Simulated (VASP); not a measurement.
# Be (P6_3/mmc) in VASP: single point with LDA

Aim: the single point of Be with LDA.

Everything below comes from runs of VASP 6.6.1. Logs are shortened: lines on timing, memory, paths and dates and some standing lists are left out, and cuts for length are marked.

### Step 1. The cell of the first run

The structure is hexagonal, space group P6_3/mmc (No. 194). The conventional cell has a = 2.232 Å, b = 2.232 Å, c = 3.500 Å, α = 90.00°, β = 90.00°, γ = 120.00°. Within 2.9 Å of Be (site symmetry -6m2) lie 12 Be at 2.17 to 2.23 Å.

### Step 2. Single point, LDA

INCAR

```
SYSTEM = Be
PREC = Accurate
ENCUT = 600
EDIFF = 1E-6
ISMEAR = -1
SIGMA = 0.05
LREAL = .FALSE.
LASPH = .TRUE.
NELM = 120
ALGO = Normal
ISIF = 2
LWAVE = .FALSE.
LCHARG = .TRUE.
LELF = .TRUE.
LVHAR = .TRUE.
NBANDS = 9
GGA_COMPAT = .FALSE.
```

KPOINTS

```
regular mesh
0
G
  11 11 6
  0 0 0
```

POSCAR

```
Be
1.0
    2.2318528180      0.0000000000      0.0000000000
   -1.1159264090      1.9328412379      0.0000000000
    0.0000000000      0.0000000000      3.5003749487
Be
2
Direct
    0.3333333333      0.6666666667      0.2500000000
    0.6666666667      0.3333333333      0.7500000000
```

Potentials or basis: VASP PAW LDA potentials, release 64 (Be).

Command:

```console
cat potpaw_LDA.64/Be/POTCAR > POTCAR
mpirun -np 1 vasp_std > vasp.out
```

OUTCAR:

```text
SYSTEM = Be
   PREC = Accurate
   ENCUT = 600
   EDIFF = 1E-6
   ISMEAR = -1
   LREAL = .FALSE.
   LASPH = .TRUE.
   NELM = 120
   ISIF = 2

 ion  position               nearest neighbor table
   1  0.333  0.667  0.250-   2 2.17   2 2.17   2 2.17   2 2.17   2 2.17   2 2.17
   2  0.667  0.333  0.750-   1 2.17   1 2.17   1 2.17   1 2.17   1 2.17   1 2.17

  LATTYP: Found a hexagonal cell.
 ALAT       =     2.2318528180
 C/A-ratio  =     1.5683717674

  Lattice vectors:

 A1 = (   2.2318528180,   0.0000000000,   0.0000000000)
 A2 = (  -1.1159264090,   1.9328412379,   0.0000000000)
 A3 = (   0.0000000000,   0.0000000000,   3.5003749487)

Analysis of symmetry for initial positions (statically):
=====================================================================
 Subroutine PRICEL returns:
 Original cell was already a primitive cell.

 Routine SETGRP: Setting up the symmetry group for a
 hexagonal supercell.

 Subroutine GETGRP returns: Found 24 space group operations
 (whereof 12 operations were pure point group operations)
 out of a pool of 24 trial point group operations.

The static configuration has the point symmetry D_3d.
 The point group associated with its full space group is D_6h.

Analysis of symmetry for dynamics (positions and initial velocities):
=====================================================================
 Subroutine PRICEL returns:
 Original cell was already a primitive cell.

 Routine SETGRP: Setting up the symmetry group for a
 hexagonal supercell.

 Subroutine GETGRP returns: Found 24 space group operations
 (whereof 12 operations were pure point group operations)
 out of a pool of 24 trial point group operations.

The dynamic configuration has the point symmetry D_3d.
 The point group associated with its full space group is D_6h.

 Subroutine INISYM returns: Found 24 space group operations
 (whereof 12 operations are pure point group operations),
 and found     1 'primitive' translations

----------------------------------------------------------------------------------------

                                     Primitive cell

  volume of cell :      15.1000

  direct lattice vectors                    reciprocal lattice vectors
     2.231852818  0.000000000  0.000000000     0.448058220  0.258686534  0.000000000
    -1.115926409  1.932841238  0.000000000     0.000000000  0.517373067  0.000000000
     0.000000000  0.000000000  3.500374949     0.000000000  0.000000000  0.285683681

  length of vectors
     2.231852818  2.231852818  3.500374949     0.517373067  0.517373067  0.285683681

  position of ions in fractional coordinates (direct lattice)
     0.333333333  0.666666667  0.250000000
     0.666666667  0.333333333  0.750000000

  ion indices of the primitive-cell ions
   primitive index   ion index
                 1           1
                 2           2

----------------------------------------------------------------------------------------

 KPOINTS: regular mesh

Automatic generation of k-mesh.
 Grid dimensions read from file:
 generate k-points for:   11   11    6

 Generating k-lattice:

  Cartesian coordinates                     Fractional coordinates (reciprocal lattice)
     0.040732565  0.023516958  0.000000000     0.090909091  0.000000000  0.000000000
     0.000000000  0.047033915  0.000000000     0.000000000  0.090909091  0.000000000
     0.000000000  0.000000000  0.047613947     0.000000000  0.000000000  0.166666667

  Length of vectors
     0.047033915  0.047033915  0.047613947

  Shift w.r.t. Gamma in fractional coordinates (k-lattice)
     0.000000000  0.000000000  0.000000000

 Subroutine IBZKPT returns following result:
 ===========================================

 Found     64 irreducible k-points:

 Following reciprocal coordinates:
            Coordinates               Weight
  0.000000  0.000000  0.000000      1.000000
  0.090909 -0.000000  0.000000      6.000000
  0.181818 -0.000000  0.000000      6.000000
  0.272727  0.000000  0.000000      6.000000
  0.363636 -0.000000  0.000000      6.000000
  0.454545 -0.000000  0.000000      6.000000
[... 16 lines left out ...]
  0.090909  0.090909  0.166667     12.000000
  0.181818  0.090909  0.166667     24.000000
 [... further k-points ...]
   k-points           NKPTS =     64   k-points in BZ     NKDIM =     64   number of bands    NBANDS=      9
   number of dos      NEDOS =    301   number of ions     NIONS =      2
   total plane-waves  NPLWV =   9072
   dimension x,y,z NGX =    18 NGY =   18 NGZ =   28
   dimension x,y,z NGXF=    36 NGYF=   36 NGZF=   56
   ions per type =               2
   NGX,Y,Z   is equivalent  to a cutoff of  13.41, 13.41, 13.30 a.u.
   NGXF,Y,Z  is equivalent  to a cutoff of  26.82, 26.82, 26.60 a.u.
 SYSTEM =  Be
   PREC   = accura    normal or accurate (medium, high low for compatibility)
   ISTART =      0    job   : 0-new  1-cont  2-samecut
   ICHARG =      2    charge: 1-file 2-atom 10-const
   ISPIN  =      1    spin polarized calculation?
   LNONCOLLINEAR =      F non collinear calculations
   LSORBIT =      F    spin-orbit coupling
   LASPH  =      T    aspherical Exc in radial PAW
   ENCUT  =  600.0 eV  44.10 Ry    6.64 a.u.   4.46  4.46  6.99*2*pi/ulx,y,z
   NELM   =    120;   NELMIN=  2; NELMDL= -5     # of ELM steps
   EDIFF  = 0.1E-05   stopping-criterion for ELM
   LREAL  =      F    real-space projection
   EDIFFG = 0.1E-04   stopping-criterion for IOM
   NSW    =      0    number of steps for IOM
   IBRION =     -1    ionic relax: 0-MD 1-quasi-New 2-CG
   NFREE  =      0    steps in history (QN), initial steepest desc. (CG)
   ISIF   =      2    stress and relaxation
   ISYM   =      2    0-nonsym 1-usesym 2-fastsym
   POTIM  = 0.5000    time-step for ionic-motion
   TEBEG  =    0.0;   TEEND  =   0.0 temperature during run
   PSTRESS=    0.0 pullay stress
   NELECT =       4.0000    total number of electrons
   NUPDOWN=      -1.0000    fix difference up-down
   EMIN   =  10.00;   EMAX   =-10.00  energy-range for DOS
   EFERMI =   0.00;   METHOD = LEGACY
   ISMEAR =    -1;   SIGMA  =   0.05  broadening in eV -4-tet -1-fermi 0-gaus
   EFERMI_NEDOS =   21; number of points for ismear=-14 and -15
   IALGO  =     38    algorithm
   IMIX   =      4    mixing-type and parameters
     AMIX     =   0.40;   BMIX     =  1.00
     AMIX_MAG =   1.60;   BMIX_MAG =  1.00
  volume/ion in A,a.u.               =       7.55        50.95
  Fermi-wavevector in a.u.,A,eV,Ry     =   1.051403  1.986864 15.040549  1.105449
  Thomas-Fermi vector in A             =   2.186445
   LORBIT       =      0    0 simple, 1 ext, 2 COOP (PROOUT), +10 PAW based schemes
   GGA     = CA    functional components
   LHFCALC =     F    Hartree Fock is set to
   AEXX    =    0.0000 exact exchange contribution
   IVDW    =     0    specifies the selected vdW correction
   LEPSILON=     F    determine dielectric tensor
   LRPA    =     F    only Hartree local field effects (RPA)
 non-spin polarized calculation
  energy-cutoff  :      600.00
  volume of cell :       15.10
 maximum number of plane-waves:       523
 NGX is ok and might be reduce to    18

 number of electron       4.0000000 magnetization

 Free energy of the ion-electron system (eV)
  ---------------------------------------------------
  ext. energy  EPLUGINS =         0.00000000
  ---------------------------------------------------
  free energy    TOTEN  =        -8.40383454 eV

  energy without entropy =       -8.40128358  energy(sigma->0) =       -8.40255906

 E-fermi :   7.4459     XC(G=0): -10.7738

 val. band max:        7.3455018638   @ k =   0.3636   0.2727   0.3333
 cond. band min:       7.4592358242   @ k =   0.3636   0.2727   0.1667
 fundamental gap:      0.1137339604
 Fermi energy:         7.4459288652

 k-point     1 :       0.0000    0.0000    0.0000
  band No.  band energies     occupation
      1      -4.3011      2.00000
      2       2.5809      2.00000
      3       8.6075      0.00000
      4      23.3810      0.00000
      5      23.3810      0.00000
      6      26.3308      0.00000
      7      26.3308      0.00000
      8      28.5745      0.00000
      9      35.0974      0.00000

 k-point     2 :       0.0909   -0.0000    0.0000
  band No.  band energies     occupation
      1      -4.0644      2.00000
      2       2.9005      2.00000
      3       8.6523      0.00000
      4      21.6123      0.00000
      5      22.1221      0.00000
      6      26.3569      0.00000
      7      26.8580      0.00000
      8      28.0722      0.00000
      9      32.1588      0.00000

 k-point     3 :       0.1818   -0.0000    0.0000
  band No.  band energies     occupation
      1      -3.3531      2.00000
      2       3.8563      2.00000
      3       8.7253      0.00000
      4      18.0972      0.00000
      5      20.1650      0.00000
      6      25.9107      0.00000
      7      26.0812      0.00000
      8      26.6805      0.00000
      9      28.7098      0.00000

 k-point     4 :       0.2727    0.0000    0.0000
  band No.  band energies     occupation
      1      -2.1674      2.00000
      2       5.4368      2.00000
      3       8.4560      0.00000
      4      14.9688      0.00000
      5      18.5011      0.00000
      6      22.4213      0.00000
      7      23.3578      0.00000
      8      25.8077      0.00000
      9      27.5814      0.00000
[... 205 lines left out ...]
 k-point    22 :       0.4545   -0.0000    0.1667
  band No.  band energies     occupation
      1       1.6189      2.00000
      2       4.5058      2.00000
      3       9.5602      0.00000
      4      12.2959      0.00000
      5      16.8697      0.00000
      6      17.0544      0.00000
      7      19.5952      0.00000
      8      23.4342      0.00000
      9      27.3966      0.00000

 k-point    23 :       0.0909    0.0909    0.1667
  band No.  band energies     occupation
      1      -3.3471      2.00000
      2       2.2612      2.00000
      3      10.5610      0.00000
      4      19.6733      0.00000
      5      20.3312      0.00000
      6      25.4012      0.00000
      7      25.8336      0.00000
      8      26.1790      0.00000
      9      31.2089      0.00000

 k-point    24 :       0.1818    0.0909    0.1667
  band No.  band energies     occupation
      1      -2.3961      2.00000
      2       3.3335      2.00000
      3      10.7096      0.00000
      4      16.2754      0.00000
      5      18.3836      0.00000
      6      22.6732      0.00000
      7      24.4433      0.00000
      8      25.5472      0.00000
      9      29.9548      0.00000

 [... further k-points ...]

------------------------ aborting loop because EDIFF is reached ----------------------------------------

  FORCE on cell =-STRESS in cart. coord.  units (eV):
  Direction    XX          YY          ZZ          XY          YZ          ZX
  --------------------------------------------------------------------------------------
  -------------------------------------------------------------------------------------
  Total       -0.0293662     -0.0293662      0.1870307      0.0000000      0.0000000      0.0000000
  in kB       -3.1158893     -3.1158893     19.8448236      0.0000000      0.0000000      0.0000000
  external PRESSURE =       4.5376817 kB  Pullay stress =       0.0000000 kB

 VOLUME and BASIS-vectors are now :
 -----------------------------------------------------------------------------
  energy-cutoff  :      600.00
  volume of cell :       15.10
      direct lattice vectors                 reciprocal lattice vectors
     2.231852818  0.000000000  0.000000000     0.448058220  0.258686534  0.000000000
    -1.115926409  1.932841238  0.000000000     0.000000000  0.517373067  0.000000000
     0.000000000  0.000000000  3.500374949     0.000000000  0.000000000  0.285683681

 POSITION                                       TOTAL-FORCE (eV/Angst)
 -----------------------------------------------------------------------------------
     -0.00000      1.28856      0.87509         0.000000      0.000000      0.000000
      1.11593      0.64428      2.62528        -0.000000     -0.000000      0.000000
 -----------------------------------------------------------------------------------
    total drift:                                0.000000     -0.000000      0.000000

  FREE ENERGIE OF THE ION-ELECTRON SYSTEM (eV)
  ---------------------------------------------------
  free  energy   TOTEN  =        -8.4038345437 eV

  energy  without entropy=       -8.4012835770  energy(sigma->0) =       -8.40255906
```

Run time: 5.7 s. Hardware: 1 thread of Intel Xeon 8481C, shared host; peak memory 0.12 GiB.

What came out:

```
Free energy            : -8.4038 eV
Pressure               : 0.5 GPa
Band gap on the k mesh : zero (bands 2 and 3 overlap by 0.42 eV)
```

The gap in the log of VASP goes by the Fermi energy; the results here count the filled bands.